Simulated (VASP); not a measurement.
# SnS2 in VASP: single point with revPBE+D3(BJ)

Aim: the single point of SnS2 with revPBE+D3(BJ).

Program: VASP 6.6.1. These are calculated values, not measurements. Logs are shortened: lines on timing, memory, paths and dates and some standing lists are left out, and cuts for length are marked.

## (1) The cell of the first run

The cell holds a slab with vacuum, 3 atoms: a = 3.671 Å, b = 3.671 Å, c = 23.780 Å, α = 90.00°, β = 90.00°, γ = 120.00°.

## (2) Single point, revPBE+D3(BJ)

File INCAR:

```
ALGO = Normal
DIPOL = 0.5 0.5 0.388
EDIFF = 1E-6
ENCUT = 400
GGA = RE
GGA_COMPAT = F
IDIPOL = 3
ISIF = 2
ISMEAR = 0
IVDW = 12
LASPH = T
LCHARG = F
LDIPOL = T
LREAL = F
LWAVE = F
NBANDS = 20
NELM = 120
NELMDL = -8
PREC = Accurate
SIGMA = 0.04
```

File KPOINTS:

```
k-points
0
Gamma
  12 12 1
```

File POSCAR:

```
SnS2
1.0
    3.6705862519      0.0000000000      0.0000000000
   -1.8352931260      3.1788209410      0.0000000000
    0.0000000000      0.0000000000     23.7800000000
S Sn
2 1
Direct
    0.3333333333      0.6666666667      0.3257227356
    0.6666666667      0.3333333333      0.4504102402
    0.0000000000      0.0000000000      0.3879477926
```

Potentials or basis: VASP PAW PBE potentials, release 64 (S, Sn_d).

Launch:

```console
cat potpaw_PBE.64/S/POTCAR potpaw_PBE.64/Sn_d/POTCAR > POTCAR
mpirun -np 1 vasp_std > vasp.out
```

OUTCAR:

```text
EDIFF = 1E-6
   ENCUT = 400
   GGA = RE
   ISIF = 2
   ISMEAR = 0
   IVDW = 12
   LASPH = T
   LREAL = F
   NELM = 120
   NELMDL = -8
   PREC = Accurate
 IVDW          = 12

 ion  position               nearest neighbor table
   1  0.333  0.667  0.326-   3 2.58   3 2.58   3 2.58
   2  0.667  0.333  0.450-   3 2.59   3 2.59   3 2.59
   3  0.000  0.000  0.388-   1 2.58   1 2.58   1 2.58   2 2.59   2 2.59   2 2.59

  LATTYP: Found a hexagonal cell.
 ALAT       =     3.6705862519
 C/A-ratio  =     6.4785291417

  Lattice vectors:

 A1 = (   3.6705862519,   0.0000000000,   0.0000000000)
 A2 = (  -1.8352931260,   3.1788209410,   0.0000000000)
 A3 = (   0.0000000000,   0.0000000000,  23.7800000000)

Analysis of symmetry for initial positions (statically):
=====================================================================
 Subroutine PRICEL returns:
 Original cell was already a primitive cell.

 Routine SETGRP: Setting up the symmetry group for a
 hexagonal supercell.

 Subroutine GETGRP returns: Found  6 space group operations
 (whereof  6 operations were pure point group operations)
 out of a pool of 24 trial point group operations.

The static configuration has the point symmetry C_3v.

Analysis of symmetry for dynamics (positions and initial velocities):
=====================================================================
 Subroutine PRICEL returns:
 Original cell was already a primitive cell.

 Routine SETGRP: Setting up the symmetry group for a
 hexagonal supercell.

 Subroutine GETGRP returns: Found  6 space group operations
 (whereof  6 operations were pure point group operations)
 out of a pool of 24 trial point group operations.

The dynamic configuration has the point symmetry C_3v.

 Subroutine INISYM returns: Found  6 space group operations
 (whereof  6 operations are pure point group operations),
 and found     1 'primitive' translations

----------------------------------------------------------------------------------------

                                     Primitive cell

  volume of cell :     277.4683

  direct lattice vectors                    reciprocal lattice vectors
     3.670586252  0.000000000  0.000000000     0.272436045  0.157291024  0.000000000
    -1.835293126  3.178820941  0.000000000     0.000000000  0.314582047  0.000000000
     0.000000000  0.000000000 23.780000000     0.000000000  0.000000000  0.042052145

  length of vectors
     3.670586252  3.670586252 23.780000000     0.314582047  0.314582047  0.042052145

  position of ions in fractional coordinates (direct lattice)
     0.333333333  0.666666667  0.325722736
     0.666666667  0.333333333  0.450410240
     0.000000000  0.000000000  0.387947793

  ion indices of the primitive-cell ions
   primitive index   ion index
                 1           1
                 2           2
                 3           3

----------------------------------------------------------------------------------------

 KPOINTS: k-points

Automatic generation of k-mesh.
 Grid dimensions read from file:
 generate k-points for:   12   12    1

 Generating k-lattice:

  Cartesian coordinates                     Fractional coordinates (reciprocal lattice)
     0.022703004  0.013107585  0.000000000     0.083333333  0.000000000  0.000000000
     0.000000000  0.026215171  0.000000000     0.000000000  0.083333333  0.000000000
     0.000000000  0.000000000  0.042052145     0.000000000  0.000000000  1.000000000

  Length of vectors
     0.026215171  0.026215171  0.042052145

  Shift w.r.t. Gamma in fractional coordinates (k-lattice)
     0.000000000  0.000000000  0.000000000

 Subroutine IBZKPT returns following result:
 ===========================================

 Found     19 irreducible k-points:

 Following reciprocal coordinates:
            Coordinates               Weight
  0.000000  0.000000  0.000000      1.000000
  0.083333  0.000000  0.000000      6.000000
  0.166667  0.000000  0.000000      6.000000
  0.250000  0.000000  0.000000      6.000000
  0.333333 -0.000000  0.000000      6.000000
  0.416667 -0.000000  0.000000      6.000000
[... 11 lines left out ...]
  0.333333  0.250000  0.000000     12.000000
  0.333333  0.333333  0.000000      2.000000
   k-points           NKPTS =     19   k-points in BZ     NKDIM =     19   number of bands    NBANDS=     20
   number of dos      NEDOS =    301   number of ions     NIONS =      3
   total plane-waves  NPLWV =  92160
   dimension x,y,z NGX =    24 NGY =   24 NGZ =  160
   dimension x,y,z NGXF=    48 NGYF=   48 NGZF=  320
   ions per type =               2   1
   NGX,Y,Z   is equivalent  to a cutoff of  10.87, 10.87, 11.19 a.u.
   NGXF,Y,Z  is equivalent  to a cutoff of  21.74, 21.74, 22.37 a.u.
 SYSTEM =  unknown system
   PREC   = accura    normal or accurate (medium, high low for compatibility)
   ISTART =      0    job   : 0-new  1-cont  2-samecut
   ICHARG =      2    charge: 1-file 2-atom 10-const
   ISPIN  =      1    spin polarized calculation?
   LNONCOLLINEAR =      F non collinear calculations
   LSORBIT =      F    spin-orbit coupling
   LASPH  =      T    aspherical Exc in radial PAW
   ENCUT  =  400.0 eV  29.40 Ry    5.42 a.u.   5.99  5.99 38.78*2*pi/ulx,y,z
   NELM   =    120;   NELMIN=  2; NELMDL= -8     # of ELM steps
   EDIFF  = 0.1E-05   stopping-criterion for ELM
   LREAL  =      F    real-space projection
   EDIFFG = 0.1E-04   stopping-criterion for IOM
   NSW    =      0    number of steps for IOM
   IBRION =     -1    ionic relax: 0-MD 1-quasi-New 2-CG
   NFREE  =      0    steps in history (QN), initial steepest desc. (CG)
   ISIF   =      2    stress and relaxation
   ISYM   =      2    0-nonsym 1-usesym 2-fastsym
   POTIM  = 0.5000    time-step for ionic-motion
   TEBEG  =    0.0;   TEEND  =   0.0 temperature during run
   PSTRESS=    0.0 pullay stress
   NELECT =      26.0000    total number of electrons
   NUPDOWN=      -1.0000    fix difference up-down
   EMIN   =  10.00;   EMAX   =-10.00  energy-range for DOS
   EFERMI =   0.00;   METHOD = LEGACY
   ISMEAR =     0;   SIGMA  =   0.04  broadening in eV -4-tet -1-fermi 0-gaus
   EFERMI_NEDOS =   21; number of points for ismear=-14 and -15
   IALGO  =     38    algorithm
   IMIX   =      4    mixing-type and parameters
     AMIX     =   0.40;   BMIX     =  1.00
     AMIX_MAG =   1.60;   BMIX_MAG =  1.00
  volume/ion in A,a.u.               =      92.49       624.15
  Fermi-wavevector in a.u.,A,eV,Ry     =   0.743581  1.405164  7.522830  0.552912
  Thomas-Fermi vector in A             =   1.838730
   LORBIT       =      0    0 simple, 1 ext, 2 COOP (PROOUT), +10 PAW based schemes
   GGA     = RE    functional components
   LHFCALC =     F    Hartree Fock is set to
   AEXX    =    0.0000 exact exchange contribution
   IVDW    =    12    specifies the selected vdW correction
   LEPSILON=     F    determine dielectric tensor
   LRPA    =     F    only Hartree local field effects (RPA)
 non-spin polarized calculation
 Gauss-broadening in eV      SIGMA  =   0.04
  energy-cutoff  :      400.00
  volume of cell :      277.47
 maximum number of plane-waves:      5106
 NGX is ok and might be reduce to    24
   NGX = 11   NGY = 11   NGZ = 77

 dipolmoment           0.000000      0.000000     -0.000000 electrons x Angstroem

 number of electron      26.0000006 magnetization

 dipolmoment           0.000000      0.000000      0.001042 electrons x Angstroem

 Free energy of the ion-electron system (eV)
  ---------------------------------------------------
  ext. energy  EPLUGINS =         0.00000000
  ---------------------------------------------------
  free energy    TOTEN  =       -12.42124625 eV

  energy without entropy =      -12.42124625  energy(sigma->0) =      -12.42124625

 E-fermi :  -3.7055     XC(G=0):  -2.7834

 val. band max:       -3.9337985716   @ k =   0.1667   0.0000   0.0000
 cond. band min:      -2.2938969474   @ k =   0.5000   0.0000   0.0000
 fundamental gap:      1.6399016242
 Fermi energy:        -3.7055297049

 k-point     1 :       0.0000    0.0000    0.0000
  band No.  band energies     occupation
      1     -24.7239      2.00000
      2     -24.7239      2.00000
      3     -24.6864      2.00000
      4     -24.6613      2.00000
      5     -24.6613      2.00000
      6     -17.2903      2.00000
[... 12 lines left out ...]
     19       2.3620      0.00000
     20       2.9535      0.00000

 k-point     2 :       0.0833    0.0000    0.0000
  band No.  band energies     occupation
      1     -24.7277      2.00000
      2     -24.7199      2.00000
      3     -24.6835      2.00000
      4     -24.6641      2.00000
      5     -24.6612      2.00000
      6     -17.2149      2.00000
[... 12 lines left out ...]
     19       2.5286      0.00000
     20       3.0781      0.00000

 k-point     3 :       0.1667    0.0000    0.0000
  band No.  band energies     occupation
      1     -24.7393      2.00000
      2     -24.7096      2.00000
      3     -24.6769      2.00000
      4     -24.6690      2.00000
      5     -24.6600      2.00000
      6     -16.9928      2.00000
[... 12 lines left out ...]
     19       2.9382      0.00000
     20       3.4177      0.00000

 k-point     4 :       0.2500    0.0000    0.0000
  band No.  band energies     occupation
      1     -24.7569      2.00000
      2     -24.6991      2.00000
      3     -24.6824      2.00000
      4     -24.6594      2.00000
      5     -24.6548      2.00000
      6     -16.6393      2.00000
[... 12 lines left out ...]
     19       3.5141      0.00000
     20       3.6890      0.00000

 k-point     5 :       0.3333   -0.0000    0.0000
  band No.  band energies     occupation
      1     -24.7757      2.00000
      2     -24.6937      2.00000
      3     -24.6901      2.00000
      4     -24.6463      2.00000
      5     -24.6444      2.00000
      6     -16.1913      2.00000
[... 12 lines left out ...]
     19       3.8000      0.00000
     20       4.2179      0.00000

 k-point     6 :       0.4167   -0.0000    0.0000
  band No.  band energies     occupation
      1     -24.7898      2.00000
      2     -24.6955      2.00000
      3     -24.6924      2.00000
      4     -24.6366      2.00000
      5     -24.6340      2.00000
      6     -15.7327      2.00000
[... 12 lines left out ...]
     19       4.6054      0.00000
     20       5.0449      0.00000

 k-point     7 :       0.5000    0.0000    0.0000
  band No.  band energies     occupation
      1     -24.7951      2.00000
      2     -24.6974      2.00000
      3     -24.6923      2.00000
      4     -24.6331      2.00000
      5     -24.6299      2.00000
      6     -15.4855      2.00000
[... 12 lines left out ...]
     19       5.5440      0.00000
     20       5.6494      0.00000
[... 162 lines left out ...]
 k-point    15 :       0.3333    0.1667    0.0000
  band No.  band energies     occupation
      1     -24.7746      2.00000
      2     -24.7078      2.00000
      3     -24.6853      2.00000
      4     -24.6488      2.00000
      5     -24.6321      2.00000
      6     -15.5698      2.00000
[... 12 lines left out ...]
     19       4.8759      0.00000
     20       5.3042      0.00000

 k-point    16 :       0.4167    0.1667    0.0000
  band No.  band energies     occupation
      1     -24.7776      2.00000
      2     -24.7086      2.00000
      3     -24.6865      2.00000
      4     -24.6404      2.00000
      5     -24.6352      2.00000
      6     -15.3303      2.00000
[... 12 lines left out ...]
     19       5.6913      0.00000
     20       5.7197      0.00000

 k-point    17 :       0.2500    0.2500    0.0000
  band No.  band energies     occupation
      1     -24.7646      2.00000
      2     -24.7161      2.00000
      3     -24.6774      2.00000
      4     -24.6587      2.00000
      5     -24.6322      2.00000
      6     -15.5933      2.00000
[... 12 lines left out ...]
     19       4.2627      0.00000
     20       4.9224      0.00000

 k-point    18 :       0.3333    0.2500    0.0000
  band No.  band energies     occupation
      1     -24.7612      2.00000
      2     -24.7242      2.00000
      3     -24.6745      2.00000
      4     -24.6526      2.00000
      5     -24.6360      2.00000
      6     -15.2392      2.00000
[... 12 lines left out ...]
     19       5.2749      0.00000
     20       5.5504      0.00000

 k-point    19 :       0.3333    0.3333    0.0000
  band No.  band energies     occupation
      1     -24.7435      2.00000
      2     -24.7428      2.00000
      3     -24.6616      2.00000
      4     -24.6616      2.00000
      5     -24.6389      2.00000
      6     -15.0054      2.00000
[... 12 lines left out ...]
     19       5.3867      0.00000
     20       5.4065      0.00000

------------------------ aborting loop because EDIFF is reached ----------------------------------------

 vacuum level on the upper side and lower side of the slab       (xc-potential included)        -0.089        -0.104

 Edisp (eV)   -1.39248

 E8    (eV) :    -0.9802

  FORCE on cell =-STRESS in cart. coord.  units (eV):
  Direction    XX          YY          ZZ          XY          YZ          ZX
  --------------------------------------------------------------------------------------
  -------------------------------------------------------------------------------------
  Total      -0.39804    -0.39804    -0.04265     0.00000     0.00000     0.00000
  in kB      -2.29841    -2.29841    -0.24628     0.00000     0.00000     0.00000
  external pressure =       -1.61 kB  Pullay stress =        0.00 kB

 VOLUME and BASIS-vectors are now :
 -----------------------------------------------------------------------------
  energy-cutoff  :      400.00
  volume of cell :      277.47
      direct lattice vectors                 reciprocal lattice vectors
     3.670586252  0.000000000  0.000000000     0.272436045  0.157291024  0.000000000
    -1.835293126  3.178820941  0.000000000     0.000000000  0.314582047  0.000000000
     0.000000000  0.000000000 23.780000000     0.000000000  0.000000000  0.042052145

 POSITION                                       TOTAL-FORCE (eV/Angst)
 -----------------------------------------------------------------------------------
     -0.00000      2.11921      7.74569         0.000000     -0.000000     -0.023640
      1.83529      1.05961     10.71076        -0.000000      0.000000     -0.031030
      0.00000      0.00000      9.22540        -0.000000     -0.000000      0.054670
 -----------------------------------------------------------------------------------
    total drift:                                0.000000      0.000000      0.000808

  FREE ENERGIE OF THE ION-ELECTRON SYSTEM (eV)
  ---------------------------------------------------
  free  energy   TOTEN  =       -13.8137291192 eV

  energy  without entropy=      -13.8137291192  energy(sigma->0) =      -13.81372912

 vacuum level on the upper side and lower side of the slab         2.662         2.646
```

Run time: 1.9 min. Hardware: 1 thread of Intel Xeon 8481C, shared host; peak memory 0.31 GiB.

Results:

```
Free energy                : -13.8137 eV
Largest force              : 0.055 eV/Å
Band gap on the k mesh     : 1.64 eV (least direct gap 1.89 eV)
Dispersion energy per atom : -0.464 eV
```

Forces on the atoms (eV/Å):
```
S    0.000  0.000 -0.024
S    0.000  0.000 -0.031
Sn   0.000  0.000  0.055
```

Caveat: the PAW data sets were made with another functional, which shifts forces and pressure a little; spin-orbit coupling is left out, which moves the levels of the heavy elements.
